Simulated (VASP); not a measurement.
Crystal: Fe.

```xyz
2
Lattice="0.0000 2.5145 2.5145 2.5145 0.0000 2.5145 2.5145 2.5145 0.0000" Properties=species:S:1:pos:R:3 pbc="T T T"
Fe    0.6286    0.6286    0.6286
Fe    4.4004    4.4004    4.4004
```

This isn't the form of Fe at room conditions, which is bcc.

| Item | Value |
| --- | --- |
| Program | VASP 6.6.1 |
| Task | relaxation of cell and atoms |
| Functional | RPBE |
| Potentials or basis | VASP PAW PBE potentials, release 64 (Fe_sv) |
| Cutoff | 690 eV |
| k mesh | 11 × 11 × 11 |
| Occupations | fermi-dirac, width 0.1 eV |
| Spin | no spin polarisation |

At the start: pressure -9.2 GPa; volume 15.90 Å³/atom.

Where does the relaxation end?

Over 3 steps the energy falls by 33.5 meV/atom and the volume is 14.81 Å³/atom (-6.9 %); space group Fd-3m (No. 227, to 0.1 Å) before and after.

Step by step:
| step | energy change (eV) | largest force (eV/Å) | pressure (GPa) | volume (Å³) |
| --- | --- | --- | --- | --- |
| 1 | 0.0000 | 0.0000 | -9.16 | 31.80 |
| 2 | -0.0101 | 0.0000 | 10.63 | 27.80 |
| 3 | -0.0669 | 0.0000 | -0.06 | 29.62 |

Final structure:
```xyz
2
Lattice="0.0000 2.4557 2.4557 2.4557 0.0000 2.4557 2.4557 2.4557 0.0000" Properties=species:S:1:pos:R:3 pbc="T T T"
Fe    0.6139    0.6139    0.6139
Fe    4.2975    4.2975    4.2975
```

Caveat: the PAW data sets were made with another functional, which shifts forces and pressure a little; the run has no spin polarisation.

Cost: the RPBE cell relaxation behind this (2 atoms in its input) took 3.9 min on one MPI rank of Intel Xeon Platinum 8175M (Skylake/Cascade Lake). The command was `mpirun -np 1 vasp_std > vasp.out`. The host was shared with other jobs, which can slow a run.
